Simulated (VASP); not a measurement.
Input of a VASP 6.6.1 run:

File INCAR:

```
SYSTEM = Pt
  PREC = Accurate
  ENCUT = 400
  EDIFF = 1E-6
  ISMEAR = 0
  SIGMA = 0.1
  LREAL = .FALSE.
  LASPH = .TRUE.
  NELM = 120
  ALGO = Normal
  ISIF = 2
  LWAVE = .FALSE.
  LCHARG = .FALSE.
  LDIPOL = .TRUE.
  IDIPOL = 3
  DIPOL = 0.5 0.5 0.457
  GGA = PE
  NBANDS = 94
  GGA_COMPAT = .FALSE.
  NELMDL = -8
```

KPOINTS

```
regular mesh
0
G
  4 4 1
  0 0 0
```

POSCAR

```
Pt
1.0
    5.6145835603      0.0000000000      0.0000000000
    0.0000000000      5.6145835603      0.0000000000
    0.0000000000      0.0000000000     23.9551651636
Pt
16
Direct
    0.2500000000      0.2500000000      0.3339572049
    0.2500000000      0.7500000000      0.3339572049
    0.7500000000      0.2500000000      0.3339572049
    0.7500000000      0.7500000000      0.3339572049
    0.5000000000      0.5000000000      0.4168226346
    0.5000000000      0.0000000000      0.4168226346
    0.0000000000      0.5000000000      0.4168226346
    0.0000000000      0.0000000000      0.4168226346
    0.7519049298      0.7513865500      0.4987128417
    0.7533536959      0.2492678620      0.4980789700
    0.2485789545      0.7513495546      0.4987181141
    0.2469221673      0.2491906304      0.4980796138
    0.0004710165      0.0111322030      0.5822703637
    0.0002614737      0.4855628473      0.5825019242
    0.5003254075      0.0037057626      0.5814246411
    0.5002912762      0.5001945132      0.5759700582
```

Potentials or basis: VASP PAW PBE potentials, release 64 (Pt).

The run is started by

```bash
$ cat potpaw_PBE.64/Pt/POTCAR > POTCAR
$ mpirun -np 1 vasp_std > vasp.out
```

Task: Predict the largest force.

Result: 0.875 eV/Å.

Task: Estimate the band gap on the k mesh.

Result: Zero (bands 80 and 81 overlap by 0.56 eV).

Forces in eV/Å, atoms in the order of the input:
```
Pt   0.006 -0.001  0.491
Pt  -0.018  0.002  0.520
Pt  -0.008 -0.002  0.491
Pt   0.018  0.002  0.520
Pt   0.002  0.014 -0.377
Pt   0.003  0.007 -0.427
Pt   0.003  0.062 -0.470
Pt   0.003 -0.059 -0.380
Pt   0.098  0.041  0.349
Pt  -0.233 -0.041  0.184
Pt  -0.103  0.039  0.347
Pt   0.235 -0.035  0.183
Pt  -0.005 -0.591 -0.504
Pt   0.000  0.640 -0.597
Pt   0.002 -0.117 -0.554
Pt  -0.002  0.041  0.226
```

Caveat: spin-orbit coupling is left out, which moves the levels of the heavy elements.

Cost: the PBE single point behind this (16 atoms in its input) took 44 min (wall time) on one MPI rank of Intel Xeon 8259CL. The host was shared with other jobs.
